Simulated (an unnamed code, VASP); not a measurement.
Two plane-wave programs on Mg2CdSe3

```xyz
12
Lattice="4.0828 0.0000 0.0000 -2.0414 3.5358 0.0000 0.0000 0.0000 19.7786" Properties=species:S:1:pos:R:3 pbc="T T T"
Mg    2.0414    1.1786    3.2853
Mg    2.0414    1.1786   16.4710
Mg    0.0000    2.3572    6.5817
Mg    0.0000    2.3572   13.1746
Cd    2.0414    1.1786    9.8782
Cd    0.0000    2.3572   19.7674
Se    2.0414    1.1786    5.7799
Se    2.0414    1.1786   12.3727
Se    2.0414    1.1786   18.9656
Se    0.0000    2.3572    2.4834
Se    0.0000    2.3572    9.0763
Se    0.0000    2.3572   15.6691
```

Alike in both runs: task relaxation of cell and atoms; functional PBE; k mesh 6 × 6 × 1; occupations gaussian, width 0.1 eV; no spin polarisation.

```csv
,VASP,unnamed code
version,VASP 6.6.1,unnamed code
potentials or method,"VASP PAW PBE potentials, release 64 (Mg, Cd, Se), cutoff 600 eV","scalar-relativistic, plane waves, PAW"
valence electrons in the cell,68,176
```

|  | VASP | unnamed code | unnamed code less VASP |
| --- | --- | --- | --- |
| gap on the k mesh at the Fermi level, each at its own relaxed structure (eV) | 1.54 | 1.56 | +0.021 |
| relaxed volume (Å³/atom) | 27.88 | 27.77 | -0.113 |
| relaxed length of the cell vector where the two differ most in proportion (Å) | 20.898 | 20.848 | -0.0502 |

VASP's potentials hold 68 valence electrons a cell and the unnamed code's 176, so a difference there can come from the potentials and not from the codes.

Noted on VASP's run: the volume moved by over 15 %.

Cost of the runs:

- unnamed code: 144 s of wall time on 1 thread of an Intel Xeon at 2.5 GHz (Skylake/Cascade Lake), started by `dft run input.yaml --threads 1 --pin off --max-ram 2560MiB --backend cpu --events-out ev --progress --plain --runs-dir out`.

Each run was timed once on a shared host, so it is rough. The unnamed code's time covers its whole relaxation, of 4 steps. The unnamed code was a development build. These times show the scale of the cost.
